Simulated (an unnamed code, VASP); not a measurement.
## SnO: VASP beside the unnamed code

```
Sn O
1.0
     0.00000    2.27846    2.27846
     2.27846    0.00000    2.27846
     2.27846    2.27846    0.00000
Sn O
1 1
Cartesian
  0.0000 0.0000 0.0000
  1.1392 1.1392 1.1392
```

Alike in both runs: task relaxation of cell and atoms; functional PBE; k mesh 12 × 12 × 12; occupations fermi-dirac, width 0.08 eV; no spin polarisation.

|  | VASP | unnamed code |
| --- | --- | --- |
| version | VASP 6.6.1 | unnamed code |
| potentials or method | VASP PAW PBE potentials, release 64 (Sn_d, O_h) | PAW with the unnamed code's default frozen-core files, scalar-relativistic |
| plane-wave cutoff (eV) | 1340 | 420 |
| valence electrons in the cell | 20 | 20 |

|  | VASP | unnamed code | unnamed code less VASP |
| --- | --- | --- | --- |
| relaxed volume (Å³/atom) | 20.52 | 20.52 | -0.005 |
| relaxed length of the cell vector where the two differ most in proportion (Å) | 3.872 | 3.872 | -0.0003 |

Noted on VASP's run: the volume moved by over 15 %.

Cost of the runs:

|  | VASP | unnamed code |
| --- | --- | --- |
| wall time | not given | 18 s |
| run on | 1 core | 1 thread |
| processor | AMD EPYC 7R13 (Zen 3) | AMD EPYC 9B14 (Zen 4) |
| launch command | `mpirun -np 1 vasp_std > vasp.out` | `dft run input.yaml --threads 1 --pin off --max-ram 2048MiB --backend cpu --events-out ev --progress --plain --runs-dir out` |

Each run was timed once on a shared host, so it is rough. The unnamed code's time covers its whole relaxation, of 11 steps. The unnamed code was a development build.
